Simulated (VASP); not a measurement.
ScAsSe4: relaxation of cell and atoms with PBE

ScAsSe4:

```xyz
6
Lattice="3.9999 -4.0977 0.0000 3.9999 4.0977 0.0000 0.0000 0.0000 3.8364" Properties=species:S:1:pos:R:3 pbc="T T T"
Sc    3.9999    0.0000    1.9182
As    0.0000    0.0000    0.0000
Se    5.5136    0.0000    0.0000
Se    3.9999   -2.4426    1.9182
Se    3.9999    2.4426    1.9182
Se    2.4861    0.0000    0.0000
```

The cell was generated, and may not be a known phase.

- Program: VASP 6.6.1
- Task: relaxation of cell and atoms
- Functional: PBE
- Potentials or basis: VASP PAW PBE potentials, release 64 (Sc_sv, As, Se)
- Cutoff: 500 eV
- k mesh: 2 × 2 × 3
- Occupations: gaussian, width 0.15 eV
- Spin: no spin polarisation
- Dipole correction: no
- Further INCAR settings: ALGO = Normal; EDIFF = 1e-07; IBRION = 2; EDIFFG = -0.08; NSW = 36; ISIF = 3

- Relaxed volume: 25.63 Å³/atom
- Relaxed cell: a = 6.170 Å, b = 6.170 Å, c = 4.039 Å, α = 90.00°, β = 90.00°, γ = 91.25°
- Space group after relaxing (to 0.1 Å): Cmmm (No. 65)
- Energy gained by relaxing: 236.8 meV/atom
- Ionic steps: 7
- Pressure after relaxing: -0.2 GPa
- Largest force after relaxing: 0.070 eV/Å
- Band gap on the k mesh: zero (bands 20 and 21 overlap by 0.91 eV)

Forces on the atoms (eV/Å):
```
Sc   0.000  0.000  0.000
As   0.000  0.000  0.000
Se   0.070  0.000  0.000
Se   0.000  0.041  0.000
Se   0.000 -0.041  0.000
Se  -0.070  0.000  0.000
```

Stress tensor (GPa, compression positive):
```
 0.06  0.00  0.00
 0.00 -0.24  0.00
 0.00  0.00 -0.32
```

The path:
```
step  energy change (eV)  largest force (eV/Å)  pressure (GPa)  volume (Å³)
   1              0.0000                1.7079           17.80       125.76
   2             -1.0141                0.4273           -5.29       173.08
   3             -1.3970                0.2649           -0.11       153.45
   4             -1.3966                0.2732            0.11       152.86
   5             -1.4093                0.1420            0.17       152.78
   6             -1.4159                0.1432            0.27       152.66
   7             -1.4208                0.0698           -0.17       153.75
```

Final structure:
```
CELL_PARAMETERS angstrom
4.31541 -4.41022 0.00000
4.31541 4.41022 0.00000
0.00000 0.00000 4.03931
ATOMIC_POSITIONS crystal
Sc 0.50000 0.50000 0.50000
As 0.00000 0.00000 0.00000
Se 0.69739 0.69739 0.00000
Se 0.80541 0.19459 0.50000
Se 0.19459 0.80541 0.50000
Se 0.30261 0.30261 0.00000
```

Levels at points of the mesh, in eV from the Fermi level:
| k point | band 17 | band 18 | band 19 | band 20 | band 21 | band 22 | band 23 | band 24 |
| --- | --- | --- | --- | --- | --- | --- | --- | --- |
| (0.00, 0.00, 0.00) | -0.97 | -0.37 | 0.02 | 0.25 | 0.83 | 1.62 | 2.42 | 2.65 |
| (0.50, 0.00, 0.00) | -1.24 | -0.41 | -0.07 | 0.15 | 0.28 | 1.14 | 1.56 | 1.81 |
| (0.50, 0.50, 0.00) | -1.08 | -1.00 | -0.96 | -0.74 | -0.67 | 2.40 | 2.47 | 2.71 |

Wall time 97 s on 1 thread of Intel Xeon 8481C, with other jobs on the host, peak memory 0.22 GiB.

Caveat: the k points lie up to 0.52 Å⁻¹ apart in the final cell, too coarse for converged energies and pressures of a metal; the volume moved by over 15 % at a fixed basis, so the end points are rough; the relaxation stopped at a loose force limit of 0.08 eV/Å, so its end isn't a converged minimum.
